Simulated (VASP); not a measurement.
# P in VASP: single point with PBEsol+D3(BJ)

Aim: the single point of P with PBEsol+D3(BJ).

Everything below comes from runs of VASP 6.6.1. Logs are shortened: lines on timing, memory, paths and dates and some standing lists are left out, and cuts for length are marked.

## (1) The cell of the first run

The cell holds a slab with vacuum, 4 atoms: a = 3.181 Å, b = 4.434 Å, c = 23.426 Å, α = 90.00°, β = 90.00°, γ = 90.00°.

## (2) Single point, PBEsol+D3(BJ)

Input file INCAR:

```
PREC = Accurate
ENCUT = 400
EDIFF = 1E-6
ISMEAR = 0
SIGMA = 0.04
LREAL = F
LASPH = T
NELM = 120
ALGO = Normal
ISIF = 2
LWAVE = F
LCHARG = F
LDIPOL = T
IDIPOL = 3
DIPOL = 0.5 0.5 0.617
GGA = PS
IVDW = 12
NBANDS = 18
GGA_COMPAT = F
NELMDL = -8
```

Input file KPOINTS:

```
regular mesh
0
Gamma
  12 9 1
```

Input file POSCAR:

```
P
1.0
    3.1806761032      0.0000000000      0.0000000000
    0.0000000000      4.4336697196      0.0000000000
    0.0000000000      0.0000000000     23.4263282434
P
4
Direct
    0.0000000000      0.5523836370      0.5666565777
    0.5000000000      0.9476163630      0.5666565777
    0.5000000000      0.0854171019      0.6682842756
    0.0000000000      0.4145828981      0.6682842756
```

Potentials or basis: VASP PAW PBE potentials, release 64 (P).

Launch:

```bash
$ cat potpaw_PBE.64/P/POTCAR > POTCAR
$ mpirun -np 1 vasp_std > vasp.out
```

OUTCAR:

```text
PREC = Accurate
   ENCUT = 400
   EDIFF = 1E-6
   ISMEAR = 0
   LREAL = F
   LASPH = T
   NELM = 120
   ISIF = 2
   GGA = PS
   IVDW = 12
   NELMDL = -8
 IVDW          = 12

 ion  position               nearest neighbor table
   1  0.000  0.552  0.567-   2 2.37   2 2.37   4 2.46
   2  0.500  0.948  0.567-   1 2.37   1 2.37   3 2.46
   3  0.500  0.085  0.668-   4 2.16   4 2.16   2 2.46
   4  0.000  0.415  0.668-   3 2.16   3 2.16   1 2.46

  LATTYP: Found a simple orthorhombic cell.
 ALAT       =     3.1806761032
 B/A-ratio  =     1.3939393939
 C/A-ratio  =     7.3652039640

  Lattice vectors:

 A1 = (   3.1806761032,   0.0000000000,   0.0000000000)
 A2 = (   0.0000000000,   4.4336697196,   0.0000000000)
 A3 = (   0.0000000000,   0.0000000000,  23.4263282434)

Analysis of symmetry for initial positions (statically):
=====================================================================
 Subroutine PRICEL returns:
 Original cell was already a primitive cell.

 Routine SETGRP: Setting up the symmetry group for a
 simple orthorhombic supercell.

 Subroutine GETGRP returns: Found  4 space group operations
 (whereof  2 operations were pure point group operations)
 out of a pool of  8 trial point group operations.

The static configuration has the point symmetry C_1h.
 The point group associated with its full space group is C_2v.

Analysis of symmetry for dynamics (positions and initial velocities):
=====================================================================
 Subroutine PRICEL returns:
 Original cell was already a primitive cell.

 Routine SETGRP: Setting up the symmetry group for a
 simple orthorhombic supercell.

 Subroutine GETGRP returns: Found  4 space group operations
 (whereof  2 operations were pure point group operations)
 out of a pool of  8 trial point group operations.

The dynamic configuration has the point symmetry C_1h.
 The point group associated with its full space group is C_2v.

 Subroutine INISYM returns: Found  4 space group operations
 (whereof  2 operations are pure point group operations),
 and found     1 'primitive' translations

----------------------------------------------------------------------------------------

                                     Primitive cell

  volume of cell :     330.3597

  direct lattice vectors                    reciprocal lattice vectors
     3.180676103  0.000000000  0.000000000     0.314398564  0.000000000  0.000000000
     0.000000000  4.433669720  0.000000000     0.000000000  0.225546796  0.000000000
     0.000000000  0.000000000 23.426328243     0.000000000  0.000000000  0.042687014

  length of vectors
     3.180676103  4.433669720 23.426328243     0.314398564  0.225546796  0.042687014

  position of ions in fractional coordinates (direct lattice)
     0.000000000  0.552383637  0.566656578
     0.500000000  0.947616363  0.566656578
     0.500000000  0.085417102  0.668284276
     0.000000000  0.414582898  0.668284276

  ion indices of the primitive-cell ions
   primitive index   ion index
                 1           1
                 2           2
                 3           3
                 4           4

----------------------------------------------------------------------------------------

 KPOINTS: regular mesh

Automatic generation of k-mesh.
 Grid dimensions read from file:
 generate k-points for:   12    9    1

 Generating k-lattice:

  Cartesian coordinates                     Fractional coordinates (reciprocal lattice)
     0.026199880  0.000000000  0.000000000     0.083333333  0.000000000  0.000000000
     0.000000000  0.025060755  0.000000000     0.000000000  0.111111111  0.000000000
     0.000000000  0.000000000  0.042687014     0.000000000  0.000000000  1.000000000

  Length of vectors
     0.026199880  0.025060755  0.042687014

  Shift w.r.t. Gamma in fractional coordinates (k-lattice)
     0.000000000  0.000000000  0.000000000

 Subroutine IBZKPT returns following result:
 ===========================================

 Found     35 irreducible k-points:

 Following reciprocal coordinates:
            Coordinates               Weight
  0.000000  0.000000  0.000000      1.000000
  0.083333  0.000000  0.000000      2.000000
  0.166667  0.000000  0.000000      2.000000
  0.250000  0.000000  0.000000      2.000000
  0.333333  0.000000  0.000000      2.000000
  0.416667  0.000000  0.000000      2.000000
[... 16 lines left out ...]
  0.083333  0.333333  0.000000      4.000000
  0.166667  0.333333  0.000000      4.000000
 [... further k-points ...]
   k-points           NKPTS =     35   k-points in BZ     NKDIM =     35   number of bands    NBANDS=     18
   number of dos      NEDOS =    301   number of ions     NIONS =      4
   total plane-waves  NPLWV = 115200
   dimension x,y,z NGX =    24 NGY =   30 NGZ =  160
   dimension x,y,z NGXF=    48 NGYF=   60 NGZF=  320
   ions per type =               4
   NGX,Y,Z   is equivalent  to a cutoff of  12.54, 11.25, 11.35 a.u.
   NGXF,Y,Z  is equivalent  to a cutoff of  25.09, 22.50, 22.71 a.u.
 SYSTEM =  unknown system
   PREC   = accura    normal or accurate (medium, high low for compatibility)
   ISTART =      0    job   : 0-new  1-cont  2-samecut
   ICHARG =      2    charge: 1-file 2-atom 10-const
   ISPIN  =      1    spin polarized calculation?
   LNONCOLLINEAR =      F non collinear calculations
   LSORBIT =      F    spin-orbit coupling
   LASPH  =      T    aspherical Exc in radial PAW
   ENCUT  =  400.0 eV  29.40 Ry    5.42 a.u.   5.19  7.23 38.20*2*pi/ulx,y,z
   NELM   =    120;   NELMIN=  2; NELMDL= -8     # of ELM steps
   EDIFF  = 0.1E-05   stopping-criterion for ELM
   LREAL  =      F    real-space projection
   EDIFFG = 0.1E-04   stopping-criterion for IOM
   NSW    =      0    number of steps for IOM
   IBRION =     -1    ionic relax: 0-MD 1-quasi-New 2-CG
   NFREE  =      0    steps in history (QN), initial steepest desc. (CG)
   ISIF   =      2    stress and relaxation
   ISYM   =      2    0-nonsym 1-usesym 2-fastsym
   POTIM  = 0.5000    time-step for ionic-motion
   TEBEG  =    0.0;   TEEND  =   0.0 temperature during run
   PSTRESS=    0.0 pullay stress
   NELECT =      20.0000    total number of electrons
   NUPDOWN=      -1.0000    fix difference up-down
   EMIN   =  10.00;   EMAX   =-10.00  energy-range for DOS
   EFERMI =   0.00;   METHOD = LEGACY
   ISMEAR =     0;   SIGMA  =   0.04  broadening in eV -4-tet -1-fermi 0-gaus
   EFERMI_NEDOS =   21; number of points for ismear=-14 and -15
   IALGO  =     38    algorithm
   IMIX   =      4    mixing-type and parameters
     AMIX     =   0.40;   BMIX     =  1.00
     AMIX_MAG =   1.60;   BMIX_MAG =  1.00
  volume/ion in A,a.u.               =      82.59       557.34
  Fermi-wavevector in a.u.,A,eV,Ry     =   0.642820  1.214753  5.622160  0.413217
  Thomas-Fermi vector in A             =   1.709616
   LORBIT       =      0    0 simple, 1 ext, 2 COOP (PROOUT), +10 PAW based schemes
   GGA     = PS    functional components
   LHFCALC =     F    Hartree Fock is set to
   AEXX    =    0.0000 exact exchange contribution
   IVDW    =    12    specifies the selected vdW correction
   LEPSILON=     F    determine dielectric tensor
   LRPA    =     F    only Hartree local field effects (RPA)
 non-spin polarized calculation
 Gauss-broadening in eV      SIGMA  =   0.04
  energy-cutoff  :      400.00
  volume of cell :      330.36
 maximum number of plane-waves:      6044
 NGX is ok and might be reduce to    24

 dipolmoment           0.000000      0.000000     -0.006425 electrons x Angstroem

 number of electron      20.0000000 magnetization

 dipolmoment           0.000000      0.000000      0.005613 electrons x Angstroem

 Free energy of the ion-electron system (eV)
  ---------------------------------------------------
  ext. energy  EPLUGINS =         0.00000000
  ---------------------------------------------------
  free energy    TOTEN  =       -22.06983448 eV

  energy without entropy =      -22.06883454  energy(sigma->0) =      -22.06933451

 E-fermi :  -2.3222     XC(G=0):  -2.8026

 val. band max:       -2.3225369124   @ k =   0.0833   0.0000   0.0000
 cond. band min:      -2.3178551289   @ k =   0.0000   0.0000   0.0000
 fundamental gap:      0.0046817835
 Fermi energy:        -2.3222384850

 k-point     1 :       0.0000    0.0000    0.0000
  band No.  band energies     occupation
      1     -16.9725      2.00000
      2     -14.8343      2.00000
      3     -10.4121      2.00000
      4      -7.9458      2.00000
      5      -7.4094      2.00000
      6      -6.9226      2.00000
[... 10 lines left out ...]
     17       2.6635      0.00000
     18       3.0359      0.00000

 k-point     2 :       0.0833    0.0000    0.0000
  band No.  band energies     occupation
      1     -16.8809      2.00000
      2     -14.7423      2.00000
      3     -10.4266      2.00000
      4      -7.8653      2.00000
      5      -7.4301      2.00000
      6      -6.8406      2.00000
[... 10 lines left out ...]
     17       2.7688      0.00000
     18       3.0824      0.00000

 k-point     3 :       0.1667    0.0000    0.0000
  band No.  band energies     occupation
      1     -16.6070      2.00000
      2     -14.4672      2.00000
      3     -10.5388      2.00000
      4      -7.6551      2.00000
      5      -7.6277      2.00000
      6      -6.5982      2.00000
[... 10 lines left out ...]
     17       2.5560      0.00000
     18       3.0144      0.00000

 k-point     4 :       0.2500    0.0000    0.0000
  band No.  band energies     occupation
      1     -16.1540      2.00000
      2     -14.0116      2.00000
      3     -10.9469      2.00000
      4      -8.4124      2.00000
      5      -7.2473      2.00000
      6      -6.8750      2.00000
[... 375 lines left out ...]
      4     -10.0107      2.00000
      5      -6.6170      2.00000
      6      -4.5902      2.00000
[... 10 lines left out ...]
     17       2.7897      0.00000
     18       3.1718      0.00000

 k-point    23 :       0.0833    0.3333    0.0000
  band No.  band energies     occupation
      1     -16.4409      2.00000
      2     -14.8285      2.00000
      3     -11.4843      2.00000
      4      -9.9534      2.00000
      5      -6.5466      2.00000
      6      -5.4370      2.00000
[... 10 lines left out ...]
     17       2.8884      0.00000
     18       3.2435      0.00000

 k-point    24 :       0.1667    0.3333    0.0000
  band No.  band energies     occupation
      1     -16.1697      2.00000
      2     -14.5669      2.00000
      3     -11.3385      2.00000
      4      -9.8163      2.00000
      5      -6.7438      2.00000
      6      -6.3473      2.00000
[... 10 lines left out ...]
     17       3.2011      0.00000
     18       3.3980      0.00000

 [... further k-points ...]

------------------------ aborting loop because EDIFF is reached ----------------------------------------

 vacuum level on the upper side and lower side of the slab       (xc-potential included)         0.015        -0.053

 Edisp (eV)   -0.70252

 E8    (eV) :    -0.4356

  FORCE on cell =-STRESS in cart. coord.  units (eV):
  Direction    XX          YY          ZZ          XY          YZ          ZX
  --------------------------------------------------------------------------------------
  -------------------------------------------------------------------------------------
  Total       1.61465    -4.63143    -5.60988     0.00000     0.00000     0.00000
  in kB       7.83073   -22.46148   -27.20678     0.00000     0.00000     0.00000
  external pressure =      -13.95 kB  Pullay stress =        0.00 kB

 VOLUME and BASIS-vectors are now :
 -----------------------------------------------------------------------------
  energy-cutoff  :      400.00
  volume of cell :      330.36
      direct lattice vectors                 reciprocal lattice vectors
     3.180676103  0.000000000  0.000000000     0.314398564  0.000000000  0.000000000
     0.000000000  4.433669720  0.000000000     0.000000000  0.225546796  0.000000000
     0.000000000  0.000000000 23.426328243     0.000000000  0.000000000  0.042687014

 POSITION                                       TOTAL-FORCE (eV/Angst)
 -----------------------------------------------------------------------------------
      0.00000      2.44909     13.27468         0.000000      2.525960      1.176472
      1.59034      4.20142     13.27468         0.000000     -2.525960      1.176472
      1.59034      0.37871     15.65545         0.000000     -0.650219     -1.176472
      0.00000      1.83812     15.65545         0.000000      0.650219     -1.176472
 -----------------------------------------------------------------------------------
    total drift:                               -0.000000      0.000000     -0.000031

  FREE ENERGIE OF THE ION-ELECTRON SYSTEM (eV)
  ---------------------------------------------------
  free  energy   TOTEN  =       -22.7723558426 eV

  energy  without entropy=      -22.7713559001  energy(sigma->0) =      -22.77185587

 vacuum level on the upper side and lower side of the slab         2.453         2.383
```

Wall time 5.1 min (1 thread of Intel Xeon (Emerald Rapids), shared host); peak memory 0.38 GiB.

Results:

```
Free energy                : -22.7724 eV
Largest force              : 2.786 eV/Å
Band gap on the k mesh     : zero (bands 10 and 11 overlap by 0.02 eV)
Dispersion energy per atom : -0.176 eV
```

Forces in eV/Å, atoms in the order of the input:
```
P    0.000  2.526  1.176
P    0.000 -2.526  1.176
P    0.000 -0.650 -1.176
P    0.000  0.650 -1.176
```

Caveat: the PAW data sets were made with another functional, which shifts forces and pressure a little.
